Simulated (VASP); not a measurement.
# Ru in VASP: single point with PBE

Aim: the single point of Ru with PBE.

All numbers are computed with VASP 6.6.1; they aren't measurements. Logs are shortened: lines on timing, memory, paths and dates and some standing lists are left out, and cuts for length are marked.

## 1. The cell of the first run

The cell holds a slab with vacuum, 4 atoms: a = 2.706 Å, b = 2.706 Å, c = 22.423 Å, α = 90.00°, β = 90.00°, γ = 120.00°.

## 2. Single point, PBE

File INCAR:

```
ALGO = Normal
DIPOL = 0.5 0.5 0.500
EDIFF = 1E-6
EFIELD = -0.2
ENCUT = 400
GGA = PE
GGA_COMPAT = False
IDIPOL = 3
ISIF = 2
ISMEAR = 1
LASPH = True
LCHARG = False
LDIPOL = True
LREAL = False
LWAVE = False
NBANDS = 36
NELM = 120
NELMDL = -8
PREC = Accurate
SIGMA = 0.05
```

File KPOINTS:

```
k-points
0
Gamma
  8 8 1
```

File POSCAR:

```
Ru
1.0
    2.7058000000      0.0000000000      0.0000000000
   -1.3529000000      2.3432915376      0.0000000000
    0.0000000000      0.0000000000     22.4228500000
Ru
4
Direct
    0.3333330000      0.6666670000      0.3567789108
    0.6666670000      0.3333330000      0.4522596369
    0.3333330000      0.6666670000      0.5477403631
    0.6666670000      0.3333330000      0.6432210892
```

Potentials or basis: VASP PAW PBE potentials, release 64 (Ru_pv).

The run is started by

```console
cat potpaw_PBE.64/Ru_pv/POTCAR > POTCAR
mpirun -np 1 vasp_std > vasp.out
```

OUTCAR:

```text
EDIFF = 1E-6
   ENCUT = 400
   GGA = PE
   ISIF = 2
   ISMEAR = 1
   LASPH = True
   LREAL = False
   NELM = 120
   NELMDL = -8
   PREC = Accurate

 ion  position               nearest neighbor table
   1  0.333  0.667  0.357-   2 2.65   2 2.65   2 2.65
   2  0.667  0.333  0.452-   1 2.65   1 2.65   3 2.65   3 2.65   1 2.65   3 2.65
   3  0.333  0.667  0.548-   4 2.65   4 2.65   2 2.65   2 2.65   4 2.65   2 2.65
   4  0.667  0.333  0.643-   3 2.65   3 2.65   3 2.65

  LATTYP: Found a hexagonal cell.
 ALAT       =     2.7058000000
 C/A-ratio  =     8.2869576465

  Lattice vectors:

 A1 = (   2.7058000000,   0.0000000000,   0.0000000000)
 A2 = (  -1.3529000000,   2.3432915376,   0.0000000000)
 A3 = (   0.0000000000,   0.0000000000,  22.4228500000)

Analysis of symmetry for initial positions (statically):
=====================================================================
 Subroutine PRICEL returns:
 Original cell was already a primitive cell.

 Routine SETGRP: Setting up the symmetry group for a
 hexagonal supercell.

 Subroutine GETGRP returns: Found 12 space group operations
 (whereof 12 operations were pure point group operations)
 out of a pool of 24 trial point group operations.

The static configuration has the point symmetry D_3d.

Analysis of symmetry for dynamics (positions and initial velocities):
=====================================================================
 An external electric field (EFIELD) may reduce the allowed symmetry operations
 Subroutine PRICEL returns:
 Original cell was already a primitive cell.

 Routine SETGRP: Setting up the symmetry group for a
 hexagonal supercell.

 Subroutine GETGRP returns: Found  6 space group operations
 (whereof  6 operations were pure point group operations)
 out of a pool of 24 trial point group operations.

The dynamic configuration has the point symmetry C_3v.

 Subroutine INISYM returns: Found  6 space group operations
 (whereof  6 operations are pure point group operations),
 and found     1 'primitive' translations

----------------------------------------------------------------------------------------

                                     Primitive cell

  volume of cell :     142.1716

  direct lattice vectors                    reciprocal lattice vectors
     2.705800000  0.000000000  0.000000000     0.369576465  0.213375072  0.000000000
    -1.352900000  2.343291538  0.000000000     0.000000000  0.426750144  0.000000000
     0.000000000  0.000000000 22.422850000     0.000000000  0.000000000  0.044597364

  length of vectors
     2.705800000  2.705800000 22.422850000     0.426750144  0.426750144  0.044597364

  position of ions in fractional coordinates (direct lattice)
     0.333333000  0.666667000  0.356778911
     0.666667000  0.333333000  0.452259637
     0.333333000  0.666667000  0.547740363
     0.666667000  0.333333000  0.643221089

  ion indices of the primitive-cell ions
   primitive index   ion index
                 1           1
                 2           2
                 3           3
                 4           4

----------------------------------------------------------------------------------------

 KPOINTS: k-points

Automatic generation of k-mesh.
 Grid dimensions read from file:
 generate k-points for:    8    8    1

 Generating k-lattice:

  Cartesian coordinates                     Fractional coordinates (reciprocal lattice)
     0.046197058  0.026671884  0.000000000     0.125000000  0.000000000  0.000000000
     0.000000000  0.053343768  0.000000000     0.000000000  0.125000000  0.000000000
     0.000000000  0.000000000  0.044597364     0.000000000  0.000000000  1.000000000

  Length of vectors
     0.053343768  0.053343768  0.044597364

  Shift w.r.t. Gamma in fractional coordinates (k-lattice)
     0.000000000  0.000000000  0.000000000

 Subroutine IBZKPT returns following result:
 ===========================================

 Found     10 irreducible k-points:

 Following reciprocal coordinates:
            Coordinates               Weight
  0.000000  0.000000  0.000000      1.000000
  0.125000  0.000000  0.000000      6.000000
  0.250000  0.000000  0.000000      6.000000
  0.375000 -0.000000  0.000000      6.000000
  0.500000  0.000000  0.000000      3.000000
  0.125000  0.125000  0.000000      6.000000
  0.250000  0.125000  0.000000     12.000000
  0.375000  0.125000  0.000000     12.000000
  0.250000  0.250000  0.000000      6.000000
  0.375000  0.250000  0.000000      6.000000
   k-points           NKPTS =     10   k-points in BZ     NKDIM =     10   number of bands    NBANDS=     36
   number of dos      NEDOS =    301   number of ions     NIONS =      4
   total plane-waves  NPLWV =  48600
   dimension x,y,z NGX =    18 NGY =   18 NGZ =  150
   dimension x,y,z NGXF=    36 NGYF=   36 NGZF=  300
   ions per type =               4
   NGX,Y,Z   is equivalent  to a cutoff of  11.06, 11.06, 11.12 a.u.
   NGXF,Y,Z  is equivalent  to a cutoff of  22.12, 22.12, 22.24 a.u.
 SYSTEM =  unknown system
   PREC   = accura    normal or accurate (medium, high low for compatibility)
   ISTART =      0    job   : 0-new  1-cont  2-samecut
   ICHARG =      2    charge: 1-file 2-atom 10-const
   ISPIN  =      1    spin polarized calculation?
   LNONCOLLINEAR =      F non collinear calculations
   LSORBIT =      F    spin-orbit coupling
   LASPH  =      T    aspherical Exc in radial PAW
   ENCUT  =  400.0 eV  29.40 Ry    5.42 a.u.   4.41  4.41 36.57*2*pi/ulx,y,z
   NELM   =    120;   NELMIN=  2; NELMDL= -8     # of ELM steps
   EDIFF  = 0.1E-05   stopping-criterion for ELM
   LREAL  =      F    real-space projection
   EDIFFG = 0.1E-04   stopping-criterion for IOM
   NSW    =      0    number of steps for IOM
   IBRION =     -1    ionic relax: 0-MD 1-quasi-New 2-CG
   NFREE  =      0    steps in history (QN), initial steepest desc. (CG)
   ISIF   =      2    stress and relaxation
   ISYM   =      2    0-nonsym 1-usesym 2-fastsym
   POTIM  = 0.5000    time-step for ionic-motion
   TEBEG  =    0.0;   TEEND  =   0.0 temperature during run
   PSTRESS=    0.0 pullay stress
   NELECT =      56.0000    total number of electrons
   NUPDOWN=      -1.0000    fix difference up-down
   EMIN   =  10.00;   EMAX   =-10.00  energy-range for DOS
   EFERMI =   0.00;   METHOD = LEGACY
   ISMEAR =     1;   SIGMA  =   0.05  broadening in eV -4-tet -1-fermi 0-gaus
   EFERMI_NEDOS =   21; number of points for ismear=-14 and -15
   IALGO  =     38    algorithm
   IMIX   =      4    mixing-type and parameters
     AMIX     =   0.40;   BMIX     =  1.00
     AMIX_MAG =   1.60;   BMIX_MAG =  1.00
  volume/ion in A,a.u.               =      35.54       239.86
  Fermi-wavevector in a.u.,A,eV,Ry     =   1.200052  2.267769 19.594072  1.440124
  Thomas-Fermi vector in A             =   2.335898
   LORBIT       =      0    0 simple, 1 ext, 2 COOP (PROOUT), +10 PAW based schemes
   GGA     = PE    functional components
   LHFCALC =     F    Hartree Fock is set to
   AEXX    =    0.0000 exact exchange contribution
   IVDW    =     0    specifies the selected vdW correction
   LEPSILON=     F    determine dielectric tensor
   LRPA    =     F    only Hartree local field effects (RPA)
 non-spin polarized calculation
 Methfessel and Paxton  Order N= 1 SIGMA  =   0.05
  energy-cutoff  :      400.00
  volume of cell :      142.17
 maximum number of plane-waves:      2659
 NGX is ok and might be reduce to    18

 dipolmoment           0.000000      0.000000      0.004138 electrons x Angstroem

 number of electron      55.9999979 magnetization

 dipolmoment           0.000000      0.000000     -0.070147 electrons x Angstroem

 Free energy of the ion-electron system (eV)
  ---------------------------------------------------
  ext. energy  EPLUGINS =         0.00000000
  ---------------------------------------------------
  free energy    TOTEN  =       -34.78706311 eV

  energy without entropy =      -34.78721375  energy(sigma->0) =      -34.78711333

 E-fermi :   1.8818     XC(G=0):  -6.3108

 val. band max:        1.8809387662   @ k =   0.2500   0.2500   0.0000
 cond. band min:       1.9038316326   @ k =   0.3750   0.1250   0.0000
 fundamental gap:      0.0228928664
 Fermi energy:         1.8817576183

 k-point     1 :       0.0000    0.0000    0.0000
  band No.  band energies     occupation
      1     -41.7100      2.00000
      2     -41.2643      2.00000
      3     -40.9358      2.00000
      4     -40.9358      2.00000
      5     -40.8511      2.00000
      6     -40.8511      2.00000
[... 28 lines left out ...]
     35       3.0232      0.00000
     36       3.0232      0.00000

 k-point     2 :       0.1250    0.0000    0.0000
  band No.  band energies     occupation
      1     -41.6719      2.00000
      2     -41.2784      2.00000
      3     -41.0184      2.00000
      4     -40.9898      2.00000
      5     -40.9677      2.00000
      6     -40.8729      2.00000
[... 28 lines left out ...]
     35       3.1482      0.00000
     36       3.9977      0.00000

 k-point     3 :       0.2500    0.0000    0.0000
  band No.  band energies     occupation
      1     -41.5874      2.00000
      2     -41.4186      2.00000
      3     -41.2540      2.00000
      4     -41.1090      2.00000
      5     -41.0423      2.00000
      6     -40.9271      2.00000
[... 28 lines left out ...]
     35       3.4603      0.00000
     36       5.6083      0.00000
[... 196 lines left out ...]
 k-point     9 :       0.2500    0.2500    0.0000
  band No.  band energies     occupation
      1     -41.5999      2.00000
      2     -41.5801      2.00000
      3     -41.3908      2.00000
      4     -41.2257      2.00000
      5     -41.2028      2.00000
      6     -41.1595      2.00000
[... 28 lines left out ...]
     35       7.2047      0.00000
     36       8.8352      0.00000

 k-point    10 :       0.3750    0.2500    0.0000
  band No.  band energies     occupation
      1     -41.6145      2.00000
      2     -41.5743      2.00000
      3     -41.4239      2.00000
      4     -41.2922      2.00000
      5     -41.2228      2.00000
      6     -41.1857      2.00000
[... 28 lines left out ...]
     35       9.0030      0.00000
     36       9.3059      0.00000

------------------------ aborting loop because EDIFF is reached ----------------------------------------

 vacuum level on the upper side and lower side of the slab       (xc-potential included)         1.204        -1.212

  FORCE on cell =-STRESS in cart. coord.  units (eV):
  Direction    XX          YY          ZZ          XY          YZ          ZX
  --------------------------------------------------------------------------------------
  -------------------------------------------------------------------------------------
  Total       -2.8450516     -2.8450516     -2.5275105      0.0000000      0.0000000      0.0000000
  in kB      -32.0618002    -32.0618002    -28.4833272      0.0000000      0.0000000      0.0000000
  external PRESSURE =     -30.8689759 kB  Pullay stress =       0.0000000 kB

 VOLUME and BASIS-vectors are now :
 -----------------------------------------------------------------------------
  energy-cutoff  :      400.00
  volume of cell :      142.17
      direct lattice vectors                 reciprocal lattice vectors
     2.705800000  0.000000000  0.000000000     0.369576465  0.213375072  0.000000000
    -1.352900000  2.343291538  0.000000000     0.000000000  0.426750144  0.000000000
     0.000000000  0.000000000 22.422850000     0.000000000  0.000000000  0.044597364

 POSITION                                       TOTAL-FORCE (eV/Angst)
 -----------------------------------------------------------------------------------
     -0.00000      1.56220      8.00000        -0.000000     -0.000000      0.560637
      1.35290      0.78110     10.14095         0.000000      0.000000     -0.688380
     -0.00000      1.56220     12.28190        -0.000000     -0.000000      0.695491
      1.35290      0.78110     14.42285         0.000000      0.000000     -0.567747
 -----------------------------------------------------------------------------------
    total drift:                                0.000000     -0.000000     -0.000384

  FREE ENERGIE OF THE ION-ELECTRON SYSTEM (eV)
  ---------------------------------------------------
  free  energy   TOTEN  =       -34.7870631145 eV

  energy  without entropy=      -34.7872137464  energy(sigma->0) =      -34.78711333

 vacuum level on the upper side and lower side of the slab         8.069         5.705
```

It took 3.3 min on 1 thread of Intel Xeon 8481C, shared host; peak memory 0.21 GiB.

What came out:

```yaml
Free_energy: -34.7871 eV
Largest_force: 0.695 eV/Å
Band_gap_on_the_k_mesh: zero (bands 28 and 29 overlap by 2.22 eV)
```

Forces on the atoms (eV/Å):
```
Ru   0.000  0.000  0.561
Ru   0.000  0.000 -0.688
Ru   0.000  0.000  0.695
Ru   0.000  0.000 -0.568
```

Levels at points of the mesh, in eV from the Fermi level:
```csv
k point,band 25,band 26,band 27,band 28,band 29,band 30,band 31,band 32
"(0.00, 0.00, 0.00)",-1.92,-1.92,-1.77,-0.82,-0.82,0.04,0.18,0.18
"(0.50, 0.00, 0.00)",0.12,0.17,1.03,1.34,1.42,1.62,2.04,2.06
```

The gap in the log of VASP goes by the Fermi energy; the results here count the filled bands.